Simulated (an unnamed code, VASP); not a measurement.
## SnO2: VASP beside the unnamed code

Contents of INCAR:

```
SYSTEM = SnO2
PREC = Accurate
ENCUT = 520
EDIFF = 1E-6
ISMEAR = 0
SIGMA = 0.05
LREAL = .False.
LASPH = .True.
NELM = 100
ALGO = Normal
ISIF = 2
LWAVE = .False.
LCHARG = .False.
GGA = CA
NBANDS = 35
```

The input KPOINTS:

```
regular mesh
0
Gamma
  10 10 10
  0 0 0
```

The input POSCAR:

```
SnO2
1.0
   -1.9861130355      1.9861130355      5.0901677926
    1.9861130355     -1.9861130355      5.0901677926
    1.9861130355      1.9861130355     -5.0901677926
Sn O
2 4
Direct
    0.7500000000      0.2248251992      0.4748251992
    0.0000000000     -0.0251748008     -0.0251748008
    0.7969975836      0.7969975836      0.0000000000
    0.9530024164      0.4530024164      0.5000000000
    0.2030024164      0.2030024164      0.0000000000
    0.5469975836      0.0469975836      0.5000000000
```

Input for the unnamed code:

```yaml
crystal:
  lattice:
    - [-1.9861130355, 1.9861130355, 5.0901677926]
    - [1.9861130355, -1.9861130355, 5.0901677926]
    - [1.9861130355, 1.9861130355, -5.0901677926]
  atoms:
    - { symbol: Sn, position: [0.75, 0.2248251992, 0.4748251992] }
    - { symbol: Sn, position: [0.0, -0.0251748008, -0.0251748008] }
    - { symbol: O, position: [0.7969975836, 0.7969975836, 0.0] }
    - { symbol: O, position: [0.9530024164, 0.4530024164, 0.5] }
    - { symbol: O, position: [0.2030024164, 0.2030024164, 0.0] }
    - { symbol: O, position: [0.5469975836, 0.0469975836, 0.5] }
basis:
  ecutwfc: 420
kpoints:
  mp_grid: { grid: [10, 10, 10] }
hamiltonian:
  xc: lda
scf:
  occupations: { method: gaussian, width: 0.05 }
output:
  forces: true
  stress: true
  eigenvalues: true
```

Change from the starting cell: all Sn atoms moved -0.100 Å, as atom 1 along Cartesian [1 0 0].

Alike in both runs: task single point; functional LDA; k mesh 10 × 10 × 10; occupations gaussian, width 0.05 eV; no spin polarisation.

|  | VASP | unnamed code |
| --- | --- | --- |
| version | VASP 6.6.1 | unnamed code |
| potentials or method | VASP PAW LDA potentials, release 64 (Sn_d, O) | scalar-relativistic, plane waves, PAW |
| plane-wave cutoff (eV) | 520 | 420 |
| valence electrons in the cell | 52 | 52 |

```tsv
	VASP	unnamed code	unnamed code less VASP
gap on the k mesh at the Fermi level (eV)	1.78	1.75	-0.029
least direct gap on the mesh (eV)	2.14	2.11	-0.030
pressure (GPa)	2.1	1.2	-0.88
traceless stress, the component that is largest in VASP (GPa)	2.69	2.82	+0.130
rms of the force components (eV/Å)	0.831	0.807	-0.0248
```

LDA's correlation is that of Perdew and Zunger in VASP and of Perdew and Wang (1992) in the unnamed code. Atom by atom the forces differ by 0.031 eV/Å (rms over components).

Cost of the runs:

- unnamed code: 33 s of wall time on 1 thread of a virtual AMD Turin (Zen 5), started by `dft run input.yaml --threads 1 --pin off --max-ram 2560MiB --backend cpu --events-out ev --progress --plain --runs-dir out`.

Each run was timed once on a shared host, so it is rough. A time includes anything else that the run computed. The unnamed code was a development build.
